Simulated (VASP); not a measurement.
Wanted: the native input for a VASP 6.6.1 run.

* Task: single point
* Functional: PBE
* Dispersion: D3(BJ)
* Potentials or basis: VASP PAW PBE potentials, release 64 (W_sv, Se)
* Cutoff: 400 eV
* k mesh: 12 × 12 × 1
* Occupations: gaussian, width 0.1 eV
* Spin: no spin polarisation
* Dipole correction: yes
* Further INCAR settings: ALGO = Normal; EDIFF = 1e-06; NBANDS = 35; NELMDL = -8

The structure of WSe2 lies in POSCAR:

```
WSe2
1.0
    3.2437854549      0.0000000000      0.0000000000
   -1.6218927274      2.8092006084      0.0000000000
    0.0000000000      0.0000000000     24.4564927163
W Se
2 4
Direct
    0.0000000000      0.0000000000      0.2551111172
   -0.3333333333      0.3333333333      0.5334930764
    0.3333333333      0.6666666667      0.3262220160
    0.6666666667      0.3333333333      0.1840002184
    0.0000000000      1.0000000000      0.6046039752
    0.3333333333      0.6666666667      0.4623821776
```

One way to write it, as run:

INCAR

```
PREC = Accurate
ENCUT = 400
EDIFF = 1E-6
ISMEAR = 0
SIGMA = 0.1
LREAL = F
LASPH = T
NELM = 120
ALGO = Normal
ISIF = 2
LWAVE = F
LCHARG = F
LDIPOL = T
IDIPOL = 3
DIPOL = 0.5 0.5 0.394
GGA = PE
IVDW = 12
NBANDS = 35
GGA_COMPAT = F
NELMDL = -8
```

KPOINTS

```
Automatic mesh
0
Gamma
  12 12 1
```

Potentials or basis: VASP PAW PBE potentials, release 64 (W_sv, Se).

The run is started by

```console
$ cat potpaw_PBE.64/W_sv/POTCAR potpaw_PBE.64/Se/POTCAR > POTCAR
$ mpirun -np 1 vasp_std > vasp.out
```

Results of the run:

```
Largest force              : 0.119 eV/Å
Band gap on the k mesh     : zero (bands 26 and 27 overlap by 0.41 eV)
Dispersion energy per atom : -0.398 eV
```

Caveat: spin-orbit coupling is left out, which moves the levels of the heavy elements.

Run time: 2.6 min on 1 thread of Intel Xeon 8481C (shared host), peak memory 0.34 GiB.
